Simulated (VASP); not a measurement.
# CaO (Fm-3m) in VASP: single point with LDA

Aim: the single point of CaO with LDA.

Program: VASP 6.6.1. These are calculated values, not measurements. Logs are shortened: lines on timing, memory, paths and dates and some standing lists are left out, and cuts for length are marked.

## (1) The cell of the first run

It takes space group Fm-3m (No. 225, cubic). The conventional cell has a = 4.830 Å, b = 4.830 Å, c = 4.830 Å, α = 90.00°, β = 90.00°, γ = 90.00°. Within 3.2 Å of Ca (site symmetry m-3m) lie 6 O at 2.42 Å. Within 3.2 Å of O (site symmetry m-3m) lie 6 Ca at 2.42 Å.

## (2) Single point, LDA

POSCAR

```
CaO
1.0
    0.0000000000      2.4150559802      2.4150559802
    2.4150559802      0.0000000000      2.4150559802
    2.4150559802      2.4150559802      0.0000000000
Ca O
1 1
Direct
    0.0000000000      0.0000000000      0.0000000000
    0.5000000000      0.5000000000      0.5000000000
```

INCAR.step1

```
SYSTEM = CaO
PREC = Accurate
ENCUT = 520
EDIFF = 1E-6
ISMEAR = 0
SIGMA = 0.02
LREAL = .FALSE.
LASPH = .TRUE.
NELM = 120
ALGO = Normal
ISIF = 2
LWAVE = .FALSE.
LCHARG = .TRUE.
NBANDS = 15
GGA_COMPAT = .FALSE.
NEDOS = 2001
LORBIT = 11
```

KPOINTS.step1

```
Automatic mesh
0
G
  8 8 8
  0 0 0
```

INCAR.step2

```
SYSTEM = CaO
PREC = Accurate
ENCUT = 520
EDIFF = 1E-6
ISMEAR = -5
SIGMA = 0.02
LREAL = .FALSE.
LASPH = .TRUE.
NELM = 120
ALGO = Normal
ISIF = 2
LWAVE = .FALSE.
LCHARG = .FALSE.
LORBIT = 11
NBANDS = 15
NEDOS = 1001
ICHARG = 11
GGA_COMPAT = .FALSE.
```

KPOINTS.step2

```
Automatic mesh
0
G
  12 12 12
  0 0 0
```

Potentials or basis: VASP PAW LDA potentials, release 64 (Ca_sv, O).

On the command line:

```sh
cat potpaw_LDA.64/Ca_sv/POTCAR potpaw_LDA.64/O/POTCAR > POTCAR
cp INCAR.step1 INCAR
cp KPOINTS.step1 KPOINTS
mpirun -np 1 vasp_std > vasp.out
cp INCAR.step2 INCAR
cp KPOINTS.step2 KPOINTS
mpirun -np 1 vasp_std > vasp.out
```

OUTCAR:

```text
SYSTEM = CaO
   PREC = Accurate
   ENCUT = 520
   EDIFF = 1E-6
   ISMEAR = -5
   LREAL = .FALSE.
   LASPH = .TRUE.
   NELM = 120
   ISIF = 2
   LORBIT = 11
   ICHARG = 11

 ion  position               nearest neighbor table
   1  0.000  0.000  0.000-   2 2.42   2 2.42   2 2.42   2 2.42   2 2.42   2 2.42
   2  0.500  0.500  0.500-   1 2.42   1 2.42   1 2.42   1 2.42   1 2.42   1 2.42

  LATTYP: Found a face centered cubic cell.
 ALAT       =     4.8301119604

  Lattice vectors:

 A1 = (   0.0000000000,   2.4150559802,   2.4150559802)
 A2 = (   2.4150559802,   0.0000000000,   2.4150559802)
 A3 = (   2.4150559802,   2.4150559802,   0.0000000000)

Analysis of symmetry for initial positions (statically):
=====================================================================
 Subroutine PRICEL returns:
 Original cell was already a primitive cell.

 Routine SETGRP: Setting up the symmetry group for a
 face centered cubic supercell.

 Subroutine GETGRP returns: Found 48 space group operations
 (whereof 48 operations were pure point group operations)
 out of a pool of 48 trial point group operations.

The static configuration has the point symmetry O_h .

Analysis of symmetry for dynamics (positions and initial velocities):
=====================================================================
 Subroutine PRICEL returns:
 Original cell was already a primitive cell.

 Routine SETGRP: Setting up the symmetry group for a
 face centered cubic supercell.

 Subroutine GETGRP returns: Found 48 space group operations
 (whereof 48 operations were pure point group operations)
 out of a pool of 48 trial point group operations.

The dynamic configuration has the point symmetry O_h .

 Subroutine INISYM returns: Found 48 space group operations
 (whereof 48 operations are pure point group operations),
 and found     1 'primitive' translations

----------------------------------------------------------------------------------------

                                     Primitive cell

  volume of cell :      28.1716

  direct lattice vectors                    reciprocal lattice vectors
     0.000000000  2.415055980  2.415055980    -0.207034538  0.207034538  0.207034538
     2.415055980  0.000000000  2.415055980     0.207034538 -0.207034538  0.207034538
     2.415055980  2.415055980  0.000000000     0.207034538  0.207034538 -0.207034538

  length of vectors
     3.415404921  3.415404921  3.415404921     0.358594339  0.358594339  0.358594339

  position of ions in fractional coordinates (direct lattice)
     0.000000000  0.000000000  0.000000000
     0.500000000  0.500000000  0.500000000

  ion indices of the primitive-cell ions
   primitive index   ion index
                 1           1
                 2           2

----------------------------------------------------------------------------------------

 KPOINTS: Automatic mesh

Automatic generation of k-mesh.
 Grid dimensions read from file:
 generate k-points for:   12   12   12

 Generating k-lattice:

  Cartesian coordinates                     Fractional coordinates (reciprocal lattice)
    -0.017252878  0.017252878  0.017252878     0.083333333  0.000000000  0.000000000
     0.017252878 -0.017252878  0.017252878     0.000000000  0.083333333  0.000000000
     0.017252878  0.017252878 -0.017252878     0.000000000  0.000000000  0.083333333

  Length of vectors
     0.029882862  0.029882862  0.029882862

  Shift w.r.t. Gamma in fractional coordinates (k-lattice)
     0.000000000  0.000000000  0.000000000

 TETIRR: Found    247 inequivalent tetrahedra from    10368

 Subroutine IBZKPT returns following result:
 ===========================================

 Found     72 irreducible k-points:

 Following reciprocal coordinates:
            Coordinates               Weight
  0.000000  0.000000  0.000000      1.000000
  0.083333  0.000000  0.000000      8.000000
  0.166667  0.000000  0.000000      8.000000
  0.250000  0.000000  0.000000      8.000000
  0.333333  0.000000  0.000000      8.000000
  0.416667  0.000000  0.000000      8.000000
[... 16 lines left out ...]
  0.500000  0.166667  0.000000     24.000000
 -0.416667  0.166667  0.000000     24.000000
 [... further k-points ...]
   k-points           NKPTS =     72   k-points in BZ     NKDIM =     72   number of bands    NBANDS=     15
   number of dos      NEDOS =   1001   number of ions     NIONS =      2
   total plane-waves  NPLWV =  21952
   dimension x,y,z NGX =    28 NGY =   28 NGZ =   28
   dimension x,y,z NGXF=    56 NGYF=   56 NGZF=   56
   ions per type =               1   1
   NGX,Y,Z   is equivalent  to a cutoff of  13.63, 13.63, 13.63 a.u.
   NGXF,Y,Z  is equivalent  to a cutoff of  27.26, 27.26, 27.26 a.u.
 SYSTEM =  CaO
   PREC   = accura    normal or accurate (medium, high low for compatibility)
   ISTART =      0    job   : 0-new  1-cont  2-samecut
   ICHARG =     11    charge: 1-file 2-atom 10-const
   ISPIN  =      1    spin polarized calculation?
   LNONCOLLINEAR =      F non collinear calculations
   LSORBIT =      F    spin-orbit coupling
   LASPH  =      T    aspherical Exc in radial PAW
   ENCUT  =  520.0 eV  38.22 Ry    6.18 a.u.   6.35  6.35  6.35*2*pi/ulx,y,z
   NELM   =    120;   NELMIN=  2; NELMDL=  0     # of ELM steps
   EDIFF  = 0.1E-05   stopping-criterion for ELM
   LREAL  =      F    real-space projection
   EDIFFG = 0.1E-04   stopping-criterion for IOM
   NSW    =      0    number of steps for IOM
   IBRION =     -1    ionic relax: 0-MD 1-quasi-New 2-CG
   NFREE  =      0    steps in history (QN), initial steepest desc. (CG)
   ISIF   =      2    stress and relaxation
   ISYM   =      2    0-nonsym 1-usesym 2-fastsym
   POTIM  = 0.5000    time-step for ionic-motion
   TEBEG  =    0.0;   TEEND  =   0.0 temperature during run
   PSTRESS=    0.0 pullay stress
   NELECT =      16.0000    total number of electrons
   NUPDOWN=      -1.0000    fix difference up-down
   EMIN   =  10.00;   EMAX   =-10.00  energy-range for DOS
   EFERMI =   0.00;   METHOD = LEGACY
   ISMEAR =    -5;   SIGMA  =   0.02  broadening in eV -4-tet -1-fermi 0-gaus
   EFERMI_NEDOS =   21; number of points for ismear=-14 and -15
   IALGO  =     38    algorithm
   IMIX   =      4    mixing-type and parameters
     AMIX     =   0.40;   BMIX     =  1.00
     AMIX_MAG =   1.60;   BMIX_MAG =  1.00
  volume/ion in A,a.u.               =      14.09        95.06
  Fermi-wavevector in a.u.,A,eV,Ry     =   1.355744  2.561984 25.008069  1.838041
  Thomas-Fermi vector in A             =   2.482806
   LORBIT       =     11    0 simple, 1 ext, 2 COOP (PROOUT), +10 PAW based schemes
   GGA     = CA    functional components
   LHFCALC =     F    Hartree Fock is set to
   AEXX    =    0.0000 exact exchange contribution
   IVDW    =     0    specifies the selected vdW correction
   LEPSILON=     F    determine dielectric tensor
   LRPA    =     F    only Hartree local field effects (RPA)
 non-spin polarized calculation
 Fermi weights with tetrahedron method with Bloechl corrections
  energy-cutoff  :      520.00
  volume of cell :       28.17
 maximum number of plane-waves:       769
 NGX is ok and might be reduce to    28

 number of electron      15.9999999 magnetization

 Free energy of the ion-electron system (eV)
  ---------------------------------------------------
  ext. energy  EPLUGINS =         0.00000000
  ---------------------------------------------------
  free energy    TOTEN  =       -14.17508508 eV

  energy without entropy =      -14.17508508  energy(sigma->0) =      -14.17508508

 E-fermi :   1.9657     XC(G=0): -10.9573

 val. band max:        1.9293425570   @ k =   0.0000   0.0000   0.0000
 cond. band min:       5.3950231437   @ k =   0.5000   0.5000   0.0000
 fundamental gap:      3.4656805867
 Fermi energy:         1.9656565087

 k-point     1 :       0.0000    0.0000    0.0000
  band No.  band energies     occupation
      1     -35.1900      2.00000
      2     -16.2486      2.00000
      3     -16.2486      2.00000
      4     -16.2486      2.00000
      5     -13.2502      2.00000
      6       1.9293      2.00000
      7       1.9293      2.00000
      8       1.9293      2.00000
      9       6.3744      0.00000
     10       8.0039      0.00000
     11       8.0039      0.00000
     12       8.0039      0.00000
     13       9.5357      0.00000
     14       9.5357      0.00000
     15      16.6546      0.00000

 k-point     2 :       0.0833    0.0000    0.0000
  band No.  band energies     occupation
      1     -35.1831      2.00000
      2     -16.3463      2.00000
      3     -16.2523      2.00000
      4     -16.2523      2.00000
      5     -13.1469      2.00000
      6       1.6634      2.00000
      7       1.8307      2.00000
      8       1.8307      2.00000
      9       6.7033      0.00000
     10       7.9755      0.00000
     11       8.1243      0.00000
     12       8.1243      0.00000
     13       9.7039      0.00000
     14       9.7039      0.00000
     15      16.9516      0.00000
[... 365 lines left out ...]
      3     -16.4126      2.00000
      4     -16.3482      2.00000
      5     -12.2701      2.00000
      6      -0.3091      2.00000
      7       0.7550      2.00000
      8       0.9235      2.00000
      9       8.0445      0.00000
     10       9.3384      0.00000
     11      10.4086      0.00000
     12      10.8053      0.00000
     13      11.8448      0.00000
     14      12.8340      0.00000
     15      15.7107      0.00000

 k-point    24 :      -0.4167    0.1667    0.0000
  band No.  band energies     occupation
      1     -35.0758      2.00000
      2     -17.2088      2.00000
      3     -16.4390      2.00000
      4     -16.3298      2.00000
      5     -12.2299      2.00000
      6      -0.3771      2.00000
      7       0.7932      2.00000
      8       0.8072      2.00000
      9       8.6439      0.00000
     10       8.9595      0.00000
     11      10.2098      0.00000
     12      10.8058      0.00000
     13      12.1554      0.00000
     14      13.0126      0.00000
     15      15.5606      0.00000

 [... further k-points ...]

------------------------ aborting loop because EDIFF is reached ----------------------------------------

  FORCE on cell =-STRESS in cart. coord.  units (eV):
  Direction    XX          YY          ZZ          XY          YZ          ZX
  --------------------------------------------------------------------------------------
  -------------------------------------------------------------------------------------
  Total       -1.3490236     -1.3490236     -1.3490236      0.0000000      0.0000000     -0.0000000
  in kB      -76.7217524    -76.7217524    -76.7217524      0.0000000      0.0000000     -0.0000000
  external PRESSURE =     -76.7217524 kB  Pullay stress =       0.0000000 kB

 VOLUME and BASIS-vectors are now :
 -----------------------------------------------------------------------------
  energy-cutoff  :      520.00
  volume of cell :       28.17
      direct lattice vectors                 reciprocal lattice vectors
     0.000000000  2.415055980  2.415055980    -0.207034538  0.207034538  0.207034538
     2.415055980  0.000000000  2.415055980     0.207034538 -0.207034538  0.207034538
     2.415055980  2.415055980  0.000000000     0.207034538  0.207034538 -0.207034538

 POSITION                                       TOTAL-FORCE (eV/Angst)
 -----------------------------------------------------------------------------------
      0.00000      0.00000      0.00000        -0.000000      0.000000     -0.000000
      2.41506      2.41506      2.41506         0.000000     -0.000000      0.000000
 -----------------------------------------------------------------------------------
    total drift:                                0.000000      0.000000      0.000000

  FREE ENERGIE OF THE ION-ELECTRON SYSTEM (eV)
  ---------------------------------------------------
  free  energy   TOTEN  =       -14.1750850828 eV

  energy  without entropy=      -14.1750850828  energy(sigma->0) =      -14.17508508

 total charge

# of ion       s       p       d       tot
------------------------------------------
    1        2.040   5.871   0.301   8.211
    2        1.538   3.420   0.000   4.958
--------------------------------------------------
tot          3.578   9.290   0.301  13.169
```

Wall time 28 s (1 thread of Intel Xeon Platinum 8259CL at 2.50GHz (Skylake/Cascade Lake), shared host); peak memory 0.15 GiB.

Results:

```yaml
Valence_electrons_inside_the_program's_atomic_spheres: Ca 8.21; O 4.96
```
